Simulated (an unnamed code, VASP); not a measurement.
## One calculation of AlP, two programs

Contents of INCAR:

```
  PREC = Accurate
  ENCUT = 500
  EDIFF = 1E-6
  ISMEAR = -1
  SIGMA = 0.03
  LREAL = F
  LASPH = T
  NELM = 120
  ALGO = Normal
  ISIF = 2
  LWAVE = F
  LCHARG = T
  GGA = PE
  LELF = T
  LVHAR = T
  NBANDS = 11
  GGA_COMPAT = F
```

KPOINTS

```
regular mesh
0
Gamma
  12 12 12
```

File POSCAR:

```
AlP
1.0
    0.0000000000      2.7701882705      2.7701882705
    2.7701882705      0.0000000000      2.7701882705
    2.7701882705      2.7701882705      0.0000000000
Al P
1 1
Direct
    0.0000000000      0.0000000000      0.0000000000
    0.7500000000      0.7500000000      0.7500000000
```

Input for the unnamed code:

```yaml
crystal:
  lattice:
    - [0.0, 2.7701882705, 2.7701882705]
    - [2.7701882705, 0.0, 2.7701882705]
    - [2.7701882705, 2.7701882705, 0.0]
  atoms:
    - { symbol: Al, position: [0.0, 0.0, 0.0] }
    - { symbol: P, position: [0.75, 0.75, 0.75] }
kpoints:
  mp_grid: { grid: [12, 12, 12] }
scf:
  occupations: { method: fermi_dirac, width: 0.03 }
hamiltonian:
  xc: pbe
  pseudopotentials: { kind: all_electron, lapw: { basis_error: 0.0005 } }
output:
  forces: true
  stress: true
  eigenvalues: true
```

Change from the starting cell: volume scaled by 1.05.

Alike in both runs: task single point; functional PBE; k mesh 12 × 12 × 12; occupations fermi-dirac, width 0.03 eV; no spin polarisation.

|  | VASP | unnamed code |
| --- | --- | --- |
| version | VASP 6.6.1 | unnamed code |
| potentials or method | VASP PAW PBE potentials, release 64 (Al, P), cutoff 500 eV | all-electron LAPW, scalar-relativistic |

The unnamed code gave:

* gap on the k mesh at the Fermi level (eV): 1.66
* pressure (GPa): -1.4

What did VASP give for the same quantities?

gap on the k mesh at the Fermi level (eV): 1.66; pressure (GPa): -1.5.

The unnamed code ran all-electron here, and VASP with PAW potentials.
